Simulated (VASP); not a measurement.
Runs of VASP 6.6.1 on Re. The structure is that of space group Fm-3m (No. 225), or close to it. The cells are those of the table. 

```tsv
cell	gap on the mesh (eV)	pressure (GPa)
a = 2.793, b = 2.793, c = 2.751 Å, angles 60.5, 60.5, 59.0°, 1 atom	none	-13.9
a = 2.814, b = 2.814, c = 2.793 Å, angles 60.2, 60.2, 59.5°, 1 atom	none	(b)
a = 2.793, b = 2.793, c = 2.835 Å, angles 59.5, 59.5, 61.0°, 1 atom	none	-23.2
a = 2.814, b = 2.814, c = 2.835 Å, angles 59.8, 59.8, 60.5°, 1 atom	none	-27.5
a = 2.835, b = 2.835, c = 2.877 Å, angles 59.5, 59.5, 61.0°, 1 atom	none	-34.7
a = 2.856, b = 2.856, c = 2.835 Å, angles 60.2, 60.2, 59.5°, 1 atom	none	-34.9
a = 2.856, b = 2.856, c = 2.877 Å, angles 59.8, 59.8, 60.5°, 1 atom	none	(a)
```

Alike in all rows: task single point; level PBEsol; potentials or basis VASP PAW PBE potentials, release 64 (Re); no spin polarisation; k mesh 20 × 20 × 20; cutoff (eV) 520; smearing gaussian 0.15 eV.

**Question.** Estimate the missing entries.

**Answer.** (a) -38.0; (b) -23.4.

Caveats: the PAW data sets were made with another functional, which shifts forces and pressure a little; spin-orbit coupling is left out, which moves the levels of the heavy elements; the cell stands under tension (at least some runs); the stress differs along the axes, from -20 to -11 GPa (at least some runs); the stress differs along the axes, from -26 to -18 GPa (at least some runs); the stress differs along the axes, from -37 to -30 GPa (at least some runs).

A k mesh can miss the band edges, and the runs leave out spin-orbit coupling on Re.

A gap of «none» marks levels without a gap at the run's occupations.

Cost: 7 timed runs behind this (PBEsol single point) took 60 to 93 s of wall time each (median 66 s), on one MPI rank of AMD EPYC 9R45 (Zen 5). Launch command: `mpirun -np 1 vasp_std > vasp.out`. The hosts were shared with other jobs.
